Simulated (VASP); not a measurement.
AgBr3: single point with PBE

Crystal: AgBr3.

```
CELL_PARAMETERS angstrom
-2.30178 2.30178 5.14163
2.30178 -2.30178 5.14163
2.30178 2.30178 -5.14163
ATOMIC_POSITIONS crystal
Ag 0.00000 0.00000 0.00000
Br 0.50000 0.50000 0.00000
Br 0.25000 0.75000 0.50000
Br 0.75000 0.25000 0.50000
```

| Property | Result |
| --- | --- |
| Program | VASP 6.6.1 |
| Task | single point |
| Functional | PBE |
| Potentials or basis | VASP PAW PBE potentials, release 64 (Ag, Br) |
| Cutoff | 520 eV |
| k mesh | 6 × 6 × 6 |
| Occupations | gaussian, width 0.1 eV |
| Spin | no spin polarisation |
| Dipole correction | no |
| Further INCAR settings | ALGO = Normal; EDIFF = 1e-06; NBANDS = 24 |

- Pressure: -1.2 GPa
- Band gap on the k mesh: zero (bands 16 and 17 overlap by 0.59 eV)

Stress tensor (GPa, compression positive):
```
-2.94  0.00  0.00
 0.00 -2.94  0.00
 0.00  0.00  2.17
```

Levels at points of the mesh, in eV from the Fermi level:
| k point | band 12 | band 13 | band 14 | band 15 | band 16 | band 17 | band 18 | band 19 | band 20 | band 21 |
| --- | --- | --- | --- | --- | --- | --- | --- | --- | --- | --- |
| (0.00, 0.00, 0.00) | -1.56 | -1.56 | -0.79 | 0.02 | 0.04 | 0.04 | 1.26 | 6.15 | 7.67 | 8.26 |
| (0.50, 0.00, 0.00) | -1.82 | -1.79 | -1.45 | -0.46 | -0.24 | 0.16 | 3.78 | 5.57 | 6.75 | 7.24 |
| (0.50, 0.50, 0.00) | -1.95 | -1.04 | -0.77 | 0.04 | 0.45 | 0.47 | 1.96 | 6.86 | 7.88 | 9.09 |
| (0.50, 0.50, 0.50) | -1.28 | -1.05 | -0.90 | -0.90 | 0.03 | 0.03 | 2.77 | 6.52 | 7.39 | 7.85 |

Wall time 53 s on 1 thread of Intel(R) Xeon(R) 6975P-C (Granite Rapids), with other jobs on the host, peak memory 0.35 GiB.

Caveat: the stress differs along the axes, from -3 to 2 GPa.
